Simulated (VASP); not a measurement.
# Au (Im-3m) in VASP: notebook

The runs below take Au through single point, relaxation of cell and atoms, with LDA.

Program: VASP 6.6.1. These are calculated values, not measurements. Logs are shortened: lines on timing, memory, paths and dates and some standing lists are left out, and cuts for length are marked.

## (1) The cell of the first run

Symmetry: Im-3m, No. 229, cubic system. Conventional cell: a = 3.214 Å, b = 3.214 Å, c = 3.214 Å, α = 90.00°, β = 90.00°, γ = 90.00°. Au (site symmetry m-3m) has 14 Au at 2.78 to 3.21 Å within 3.7 Å.

This isn't the form of Au at room conditions, which is fcc.

## (2) Single point, LDA, collinear spin

INCAR reads:

```
PREC = Accurate
ENCUT = 500
EDIFF = 1E-6
ISMEAR = 0
SIGMA = 0.1
LREAL = F
LASPH = T
NELM = 200
ALGO = Normal
ISIF = 2
LWAVE = F
LCHARG = F
ISPIN = 2
MAGMOM = 0.2
LORBIT = 11
LMAXMIX = 4
NBANDS = 16
GGA_COMPAT = F
```

KPOINTS reads:

```
regular mesh
0
Gamma
  18 18 18
```

POSCAR reads:

```
Au
1.0
   -1.6070764190      1.6070764190      1.6070764190
    1.6070764190     -1.6070764190      1.6070764190
    1.6070764190      1.6070764190     -1.6070764190
Au
1
Direct
    0.0000000000      0.0000000000      0.0000000000
```

Potentials or basis: VASP PAW LDA potentials, release 64 (Au).

Launch:

```console
cat potpaw_LDA.64/Au/POTCAR > POTCAR
mpirun -np 1 vasp_std > vasp.out
```

OUTCAR:

```text
PREC = Accurate
   ENCUT = 500
   EDIFF = 1E-6
   ISMEAR = 0
   LREAL = F
   LASPH = T
   NELM = 200
   ISIF = 2
   ISPIN = 2
   LORBIT = 11

 ion  position               nearest neighbor table
   1  0.000  0.000  0.000-

  LATTYP: Found a body centered cubic cell.
 ALAT       =     3.2141528380

  Lattice vectors:

 A1 = (  -1.6070764190,   1.6070764190,   1.6070764190)
 A2 = (   1.6070764190,  -1.6070764190,   1.6070764190)
 A3 = (   1.6070764190,   1.6070764190,  -1.6070764190)

Analysis of symmetry for initial positions (statically):
=====================================================================
 Subroutine PRICEL returns:
 Original cell was already a primitive cell.

 Routine SETGRP: Setting up the symmetry group for a
 body centered cubic supercell.

 Subroutine GETGRP returns: Found 48 space group operations
 (whereof 48 operations were pure point group operations)
 out of a pool of 48 trial point group operations.

The static configuration has the point symmetry O_h .

Analysis of symmetry for dynamics (positions and initial velocities):
=====================================================================
 Subroutine PRICEL returns:
 Original cell was already a primitive cell.

 Routine SETGRP: Setting up the symmetry group for a
 body centered cubic supercell.

 Subroutine GETGRP returns: Found 48 space group operations
 (whereof 48 operations were pure point group operations)
 out of a pool of 48 trial point group operations.

The dynamic configuration has the point symmetry O_h .

Analysis of structural, dynamic, and magnetic symmetry:
=====================================================================
 Subroutine PRICEL returns:
 Original cell was already a primitive cell.

 Routine SETGRP: Setting up the symmetry group for a
 body centered cubic supercell.

 Subroutine GETGRP returns: Found 48 space group operations
 (whereof 48 operations were pure point group operations)
 out of a pool of 48 trial point group operations.

The overall configuration has the point symmetry O_h .

 Subroutine INISYM returns: Found 48 space group operations
 (whereof 48 operations are pure point group operations),
 and found     1 'primitive' translations

----------------------------------------------------------------------------------------

                                     Primitive cell

  volume of cell :      16.6024
[... 95 lines left out ...]
   POTIM  = 0.5000    time-step for ionic-motion
   TEBEG  =    0.0;   TEEND  =   0.0 temperature during run
   PSTRESS=    0.0 pullay stress
   NELECT =      11.0000    total number of electrons
   NUPDOWN=      -1.0000    fix difference up-down
   EMIN   =  10.00;   EMAX   =-10.00  energy-range for DOS
   EFERMI =   0.00;   METHOD = LEGACY
   ISMEAR =     0;   SIGMA  =   0.10  broadening in eV -4-tet -1-fermi 0-gaus
   EFERMI_NEDOS =   21; number of points for ismear=-14 and -15
   IALGO  =     38    algorithm
   IMIX   =      4    mixing-type and parameters
     AMIX     =   0.40;   BMIX     =  1.00
     AMIX_MAG =   1.60;   BMIX_MAG =  1.00
  volume/ion in A,a.u.               =      16.60       112.04
  Fermi-wavevector in a.u.,A,eV,Ry     =   1.427192  2.697003 27.713411  2.036878
  Thomas-Fermi vector in A             =   2.547388
   LORBIT       =     11    0 simple, 1 ext, 2 COOP (PROOUT), +10 PAW based schemes
   GGA     = CA    functional components
   LHFCALC =     F    Hartree Fock is set to
   AEXX    =    0.0000 exact exchange contribution
   IVDW    =     0    specifies the selected vdW correction
   LEPSILON=     F    determine dielectric tensor
   LRPA    =     F    only Hartree local field effects (RPA)
 spin polarized calculation
 Gauss-broadening in eV      SIGMA  =   0.10
  energy-cutoff  :      500.00
  volume of cell :       16.60
 maximum number of plane-waves:       434
   NGX = 11   NGY = 11   NGZ = 11

 number of electron      11.0000004 magnetization      -0.0022353

 number of electron      11.0000004 magnetization       0.0000241

 Free energy of the ion-electron system (eV)
  ---------------------------------------------------
  ext. energy  EPLUGINS =         0.00000000
  ---------------------------------------------------
  free energy    TOTEN  =        -4.42644226 eV

  energy without entropy =       -4.42604534  energy(sigma->0) =       -4.42624380

 E-fermi :   9.7542     XC(G=0): -13.1379

 val. band max:        9.7114111015   @ k =   0.3889   0.0556   0.0556
 cond. band min:       9.8106559529   @ k =  -0.3333   0.3333   0.3333
 fundamental gap:      0.0992448515
 Fermi energy:         9.7542060420

 spin component 1

 k-point     1 :       0.0000    0.0000    0.0000
  band No.  band energies     occupation
      1      -0.4486      1.00000
      2       4.6889      1.00000
      3       4.6889      1.00000
      4       4.6889      1.00000
      5       6.7417      1.00000
      6       6.7417      1.00000
[... 435 lines left out ...]
      5       7.4043      1.00000
      6       9.8902      0.02722
[... 8 lines left out ...]
     15      44.0823      0.00000
     16      45.2334      0.00000

 [... further k-points ...]

 spin component 2

 k-point     1 :       0.0000    0.0000    0.0000
  band No.  band energies     occupation
      1      -0.4486      1.00000
      2       4.6892      1.00000
      3       4.6892      1.00000
      4       4.6892      1.00000
      5       6.7420      1.00000
      6       6.7420      1.00000
[... 435 lines left out ...]
      5       7.4045      1.00000
      6       9.8904      0.02704
[... 8 lines left out ...]
     15      44.0824      0.00000
     16      45.2334      0.00000

 [... further k-points ...]
[... 5 lines left out ...]
  --------------------------------------------------------------------------------------
  -------------------------------------------------------------------------------------
  Total        0.0514960      0.0514960      0.0514960      0.0000000     -0.0000000      0.0000000
  in kB        4.9695204      4.9695204      4.9695204      0.0000000     -0.0000000      0.0000000
  external PRESSURE =       4.9695204 kB  Pullay stress =       0.0000000 kB

 VOLUME and BASIS-vectors are now :
 -----------------------------------------------------------------------------
  energy-cutoff  :      500.00
  volume of cell :       16.60
      direct lattice vectors                 reciprocal lattice vectors
    -1.607076419  1.607076419  1.607076419     0.000000000  0.311123973  0.311123973
     1.607076419 -1.607076419  1.607076419     0.311123973  0.000000000  0.311123973
     1.607076419  1.607076419 -1.607076419     0.311123973  0.311123973  0.000000000

 POSITION                                       TOTAL-FORCE (eV/Angst)
 -----------------------------------------------------------------------------------
      0.00000      0.00000      0.00000         0.000000      0.000000      0.000000
 -----------------------------------------------------------------------------------
    total drift:                                0.000000     -0.000000      0.000000

  FREE ENERGIE OF THE ION-ELECTRON SYSTEM (eV)
  ---------------------------------------------------
  free  energy   TOTEN  =        -4.4264422573 eV

  energy  without entropy=       -4.4260453442  energy(sigma->0) =       -4.42624380

 total charge

# of ion       s       p       d       tot
------------------------------------------
    1        0.561   0.382   8.755   9.698

 magnetization (x)

# of ion       s       p       d       tot
------------------------------------------
    1        0.000  -0.000   0.000   0.000
```

OSZICAR:

```text
N       E                     dE             d eps       ncg     rms          rms(c)
DAV:   1     0.518294101947E+02    0.51829E+02   -0.50778E+03 12672   0.592E+02
DAV:   2    -0.388801015480E+01   -0.55717E+02   -0.52530E+02 16824   0.164E+02
DAV:   3    -0.476076697907E+01   -0.87276E+00   -0.87231E+00 15976   0.188E+01
DAV:   4    -0.476365010610E+01   -0.28831E-02   -0.28831E-02 16584   0.122E+00
DAV:   5    -0.476366863978E+01   -0.18534E-04   -0.18535E-04 15952   0.880E-02    0.101E+01
DAV:   6    -0.445480251558E+01    0.30887E+00   -0.73799E-01 16880   0.548E+00    0.620E+00
DAV:   7    -0.443005287339E+01    0.24750E-01   -0.63645E-02 17744   0.158E+00    0.297E+00
DAV:   8    -0.442720978569E+01    0.28431E-02   -0.16330E-03 15232   0.313E-01    0.513E-01
DAV:   9    -0.442650236800E+01    0.70742E-03   -0.16805E-04 16608   0.812E-02    0.904E-02
DAV:  10    -0.442644287282E+01    0.59495E-04   -0.10091E-05 15928   0.192E-02    0.222E-02
DAV:  11    -0.442644225734E+01    0.61548E-06   -0.16735E-07 11384   0.293E-03
   1 F= -.44264423E+01 E0= -.44262438E+01  d E =-.396913E-03  mag=    -0.0002
```

Wall time 65 s (1 thread of Intel Xeon 8481C, shared host); peak memory 0.18 GiB.

What came out:

```yaml
Free_energy: -4.4264 eV
Pressure: 0.5 GPa
Net_moment: 0.00 μB per cell
Valence_electrons_inside_the_program's_atomic_spheres: Au 9.70
```

Caveat: spin-orbit coupling is left out, which moves the levels of the heavy elements.

## (3) Relaxation of cell and atoms, LDA

This run uses another cell than the first one, of 18.21 Å³/atom.

INCAR reads:

```
  ALGO = Normal
  EDIFF = 1E-7
  EDIFFG = -0.05
  ENCUT = 500
  GGA_COMPAT = False
  IBRION = 2
  ISIF = 3
  ISMEAR = 0
  LASPH = True
  LCHARG = False
  LREAL = False
  LWAVE = False
  NELM = 120
  NELMIN = 4
  NSW = 100
  PREC = Accurate
  SIGMA = 0.1
```

KPOINTS reads:

```
k-points
0
Gamma
  8 8 8
```

POSCAR reads:

```
Au
1.0
   -1.6572690000      1.6572690000      1.6572690000
    1.6572690000     -1.6572690000      1.6572690000
    1.6572690000      1.6572690000     -1.6572690000
Au
1
Direct
    0.0000000000      0.0000000000      0.0000000000
```

Potentials or basis: VASP PAW LDA potentials, release 64 (Au).

Launch:

```console
cat potpaw_LDA.64/Au/POTCAR > POTCAR
mpirun -np 1 vasp_std > vasp.out
```

OUTCAR:

```text
EDIFF = 1E-7
   EDIFFG = -0.05
   ENCUT = 500
   IBRION = 2
   ISIF = 3
   ISMEAR = 0
   LASPH = True
   LREAL = False
   NELM = 120
   NELMIN = 4
   NSW = 100
   PREC = Accurate

 ion  position               nearest neighbor table
   1  0.000  0.000  0.000-

  LATTYP: Found a body centered cubic cell.
 ALAT       =     3.3145380000

  Lattice vectors:

 A1 = (  -1.6572690000,   1.6572690000,   1.6572690000)
 A2 = (   1.6572690000,  -1.6572690000,   1.6572690000)
 A3 = (   1.6572690000,   1.6572690000,  -1.6572690000)

Analysis of symmetry for initial positions (statically):
=====================================================================
 Subroutine PRICEL returns:
 Original cell was already a primitive cell.

 Routine SETGRP: Setting up the symmetry group for a
 body centered cubic supercell.

 Subroutine GETGRP returns: Found 48 space group operations
 (whereof 48 operations were pure point group operations)
 out of a pool of 48 trial point group operations.

The static configuration has the point symmetry O_h .

Analysis of symmetry for dynamics (positions and initial velocities):
=====================================================================
 Subroutine PRICEL returns:
[... 164 lines left out ...]
  -------------------------------------------------------------------------------------
  Total       -1.5009602     -1.5009602     -1.5009602     -0.0000000     -0.0000000      0.0000000
  in kB     -132.0811196   -132.0811196   -132.0811196     -0.0000000     -0.0000000      0.0000000
  external PRESSURE =    -132.0811196 kB  Pullay stress =       0.0000000 kB
[... 22 lines left out ...]
--------------------------------------- Ionic step        2  -------------------------------------------

 number of electron      10.9999999 magnetization

 E-fermi :  12.5420     XC(G=0): -13.9283

 val. band max:       12.5383102425   @ k =   0.3750   0.1250   0.0000
 cond. band min:      12.7845701747   @ k =   0.2500   0.1250   0.1250
 fundamental gap:      0.2462599322
 Fermi energy:        12.5419778292

 k-point     1 :       0.0000    0.0000    0.0000
  band No.  band energies     occupation
      1       0.5208      2.00000
      2       6.3224      2.00000
      3       6.3224      2.00000
      4       6.3224      2.00000
      5       8.8522      2.00000
      6       8.8522      2.00000
      7      28.5823      0.00000
      8      28.5823      0.00000
      9      28.5823      0.00000
[... 345 lines left out ...]
--------------------------------------- Ionic step        4  -------------------------------------------

 number of electron      11.0000000 magnetization

 Free energy of the ion-electron system (eV)
  ---------------------------------------------------
  ext. energy  EPLUGINS =         0.00000000
  ---------------------------------------------------
  free energy    TOTEN  =        -4.38980742 eV

  energy without entropy =       -4.38318399  energy(sigma->0) =       -4.38649570

 E-fermi :   9.9105     XC(G=0): -13.1265

 val. band max:        9.5119698707   @ k =  -0.3750   0.3750   0.2500
 cond. band min:       9.9178740546   @ k =   0.3750   0.1250   0.0000
 fundamental gap:      0.4059041839
 Fermi energy:         9.9104982965

 k-point     1 :       0.0000    0.0000    0.0000
  band No.  band energies     occupation
      1      -0.4643      2.00000
      2       4.6398      2.00000
      3       4.6398      2.00000
      4       4.6398      2.00000
      5       6.6864      2.00000
      6       6.6864      2.00000
      7      26.1665      0.00000
      8      26.1665      0.00000
      9      26.1665      0.00000
[... 304 lines left out ...]
  FREE ENERGIE OF THE ION-ELECTRON SYSTEM (eV)
  ---------------------------------------------------
  free  energy   TOTEN  =        -4.3898074175 eV

  energy  without entropy=       -4.3831839869  energy(sigma->0) =       -4.38649570

 reached required accuracy - stopping structural energy minimisation
```

CONTCAR:

```text
Au
   1.00000000000000
    -1.6083929498892475    1.6083929498892475    1.6083929498892475
     1.6083929498892475   -1.6083929498892475    1.6083929498892475
     1.6083929498892475    1.6083929498892475   -1.6083929498892475
  Au
     1
Direct
     1.0000000000000000    1.0000000000000000    0.0000000000000000

  0.00000000E+00  0.00000000E+00  0.00000000E+00
```

Wall time 13 s (1 thread of Intel Xeon 8481C, shared host); peak memory 0.14 GiB.

What came out:

| Quantity | Value |
| --- | --- |
| Free energy | -4.3898 eV |
| Relaxed volume | 16.64 Å³/atom |
| Relaxed cell | a = 2.786 Å, b = 2.786 Å, c = 2.786 Å, α = 109.47°, β = 109.47°, γ = 109.47° |
| Space group after relaxing (to 0.1 Å) | Im-3m (No. 229) |
| Energy gained by relaxing | 72.3 meV/atom |
| Ionic steps | 4 |
| Pressure after relaxing | -0.2 GPa |
| Band gap on the k mesh | zero (an odd number of electrons rules out a gap without spin polarisation) |

The path:
| step | energy change (eV) | largest force (eV/Å) | pressure (GPa) | volume (Å³) |
| --- | --- | --- | --- | --- |
| 1 | 0.0000 | 0.0000 | -13.21 | 18.21 |
| 2 | 0.1427 | 0.0000 | 38.16 | 14.53 |
| 3 | -0.0722 | 0.0000 | -0.64 | 16.69 |
| 4 | -0.0723 | 0.0000 | -0.17 | 16.64 |

Final structure:
```
Au
1.0
    -1.60839    1.60839    1.60839
     1.60839   -1.60839    1.60839
     1.60839    1.60839   -1.60839
Au
1
Cartesian
  0.0000 0.0000 3.2168
```

Levels at points of the mesh, in eV from the Fermi level:
| k point | band 3 | band 4 | band 5 | band 6 | band 7 | band 8 |
| --- | --- | --- | --- | --- | --- | --- |
| (0.00, 0.00, 0.00) | -5.27 | -5.27 | -3.22 | -3.22 | 16.26 | 16.26 |
| (0.50, 0.00, 0.00) | -3.38 | -3.00 | -1.61 | -1.00 | 3.47 | 12.13 |
| (0.50, 0.50, 0.50) | -2.02 | -2.02 | -2.02 | 6.04 | 6.04 | 6.04 |

Caveat: spin-orbit coupling is left out, which moves the levels of the heavy elements.

The gap in the log of VASP goes by the Fermi energy; the results here count the filled bands.